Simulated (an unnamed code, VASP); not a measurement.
**Two plane-wave programs on NbP**

File POSCAR:

```
NbP
1.0
    2.5842003300      2.5842003300      0.0000000000
   -2.5842003300      2.5842003300      0.0000000000
    0.0000000000      0.0000000000      5.1684006700
Nb P
2 2
Direct
    0.0000000000      0.0000000000      0.0000000000
    0.5000000000      0.5000000000      0.5000000000
    0.0000000000      0.0000000000      0.5000000000
    0.5000000000      0.5000000000      0.0000000000
```

INCAR.step1

```
SYSTEM = NbP
  ALGO = Normal
  EDIFF = 1E-5
  ENCUT = 550
  GGA = PE
  GGA_COMPAT = .FALSE.
  ISMEAR = 0
  ISPIN = 2
  LASPH = .TRUE.
  LCHARG = .FALSE.
  LMAXMIX = 4
  LREAL = .FALSE.
  LWAVE = .TRUE.
  MAGMOM = 2 2 0 0
  NBANDS = 30
  NELM = 200
  PREC = Accurate
  SIGMA = 0.0386
```

File INCAR.step2:

```
SYSTEM = NbP
  ALGO = Normal
  EDIFF = 1E-6
  ENCUT = 550
  GGA_COMPAT = .FALSE.
  ISIF = 2
  ISMEAR = 0
  ISPIN = 2
  ISTART = 1
  LASPH = .TRUE.
  LCHARG = .FALSE.
  LMAXMIX = 4
  LMIXTAU = .TRUE.
  LORBIT = 11
  LREAL = .FALSE.
  LWAVE = .FALSE.
  MAGMOM = 2 2 0 0
  METAGGA = R2SCAN
  NBANDS = 30
  NELM = 200
  PREC = Accurate
  SIGMA = 0.0386
```

The input KPOINTS:

```
k-points
0
G
  7 7 5
  0 0 0
```

Input for the unnamed code:

```yaml
crystal:
  lattice:
    - [2.58420033, 2.58420033, 0.0]
    - [-2.58420033, 2.58420033, 0.0]
    - [0.0, 0.0, 5.16840067]
  atoms:
    - { symbol: Nb, position: [0.0, 0.0, 0.0], spin: 2.0 }
    - { symbol: Nb, position: [0.5, 0.5, 0.5], spin: 2.0 }
    - { symbol: P, position: [0.0, 0.0, 0.5] }
    - { symbol: P, position: [0.5, 0.5, 0.0] }
kpoints:
  mp_grid: { grid: [7, 7, 5], shift: [0, 0, 0] }
  band_path:
    path:
      - [0.0, 0.0, 0.0]
      - [0.5, 0.5, 0.0]
      - [0.625, 0.375, 0.25]
      - [0.75, 0.0, 0.0]
      - [0.0, 0.0, 0.0]
      - [0.5, 0.0, 0.5]
      - [0.75, 0.25, 0.0]
      - [0.5, 0.5, 0.0]
    npoints: 20
magnetization:
  spin_polarized: true
scf:
  occupations: { method: gaussian, width: 0.0386 }
  lower_state_search: "off"
  max_iter: 200
hamiltonian:
  pseudopotentials: { kind: paw }
  xc: r2scan
basis:
  ecutwfc: 500
  fft_grid_basis: typed
output:
  forces: true
  stress: true
  eigenvalues: true
  bader: true
  populations: true
  elf: true
  write_potential: true
  volumetric_format: npy
  dos:
    e_range: [-12, 8]
    de: 0.05
    projected: { site_lists: { Nb: [Nb], P: [P] } }
checkpoint:
  read: saved_state
```

Alike in both runs: task single point; functional r2SCAN; k mesh 7 × 7 × 5; occupations gaussian, width 0.0386 eV; collinear spin.

|  | VASP | unnamed code |
| --- | --- | --- |
| version | VASP 6.6.1 | unnamed code |
| potentials or method | VASP PAW PBE potentials, release 64 (Nb_sv, P) | PAW plane waves |
| plane-wave cutoff (eV) | 550 | 500 |
| valence electrons in the cell | 36 | 36 |

```tsv
	VASP	unnamed code	unnamed code less VASP
pressure (GPa)	-9.5	-9.2	+0.26
traceless stress, the component that is largest in VASP (GPa)	0.72	0.71	-0.018
net moment per atom (μB)	0.08	0.08	-0.002
size of the moment on the site where the two differ most (μB)	0.11	0.10	-0.015
```

VASP's potentials were made for PBE, not for r2SCAN. Site moments also hang on the region over which each program counts them. The unnamed code's warnings: seeded moment not kept, stability check not made.

How long it took:

- unnamed code: 36 s of wall time on 1 thread of an AMD EPYC 9R45 (Zen 5), started by `dft run input.yaml --threads 1 --pin off --max-ram 2560MiB --backend cpu --events-out ev --progress --plain --runs-dir out`.

Each run was timed once on a host shared with other jobs, which can slow it. A run may also have computed things that aren't shown. The unnamed code was a development build.
